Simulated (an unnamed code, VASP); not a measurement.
## One calculation of SiSn2Ge3, two programs

```
CELL_PARAMETERS angstrom
6.55377 0.00000 0.00000
-3.27689 5.67573 0.00000
0.00000 0.00000 3.47335
ATOMIC_POSITIONS crystal
Si 0.00000 0.00000 0.00000
Sn 0.66667 0.33333 0.00000
Sn 0.33333 0.66667 0.00000
Ge 0.00000 0.50000 0.50000
Ge 0.50000 0.00000 0.50000
Ge 0.50000 0.50000 0.50000
```

Change from the starting cell: species swapped into the YbB2Ru3 type (P6/mmm, No. 191).

Alike in both runs: task single point; functional PBE; k mesh 3 × 3 × 6; occupations gaussian, width 0.1 eV; no spin polarisation.

```csv
,VASP,unnamed code
version,VASP 6.6.1,unnamed code
potentials or method,"VASP PAW PBE potentials, release 64 (Si, Sn_d, Ge_d)","scalar-relativistic, plane waves, PAW"
plane-wave cutoff (eV),520,420
valence electrons in the cell,74,74
```

VASP gave:

| Item | Value |
| --- | --- |
| gap on the k mesh at the Fermi level (eV) | none |
| pressure (GPa) | 19.8 |
| traceless stress, the component that is largest in VASP (GPa) | 10.44 |

Problem. Which values does the unnamed code return?

Solution. gap on the k mesh at the Fermi level (eV): none; pressure (GPa): 19.8; traceless stress, the component that is largest in VASP (GPa): 10.43.

A gap of «none» marks a metal or a gap that the smearing closes.

The k mesh is coarse, so the values compare programs but aren't converged.

Time and hardware:

- unnamed code: 12 s of wall time on 1 thread of an Intel Xeon at 2.5 GHz (Skylake/Cascade Lake), started by `dft run input.yaml --threads 1 --pin off --max-ram 2560MiB --backend cpu --events-out ev --progress --plain --runs-dir out`.

Each run was timed once on a shared host, so it is rough. A run may also have computed things that aren't shown. The unnamed code was a development build. These times show the scale of the cost.
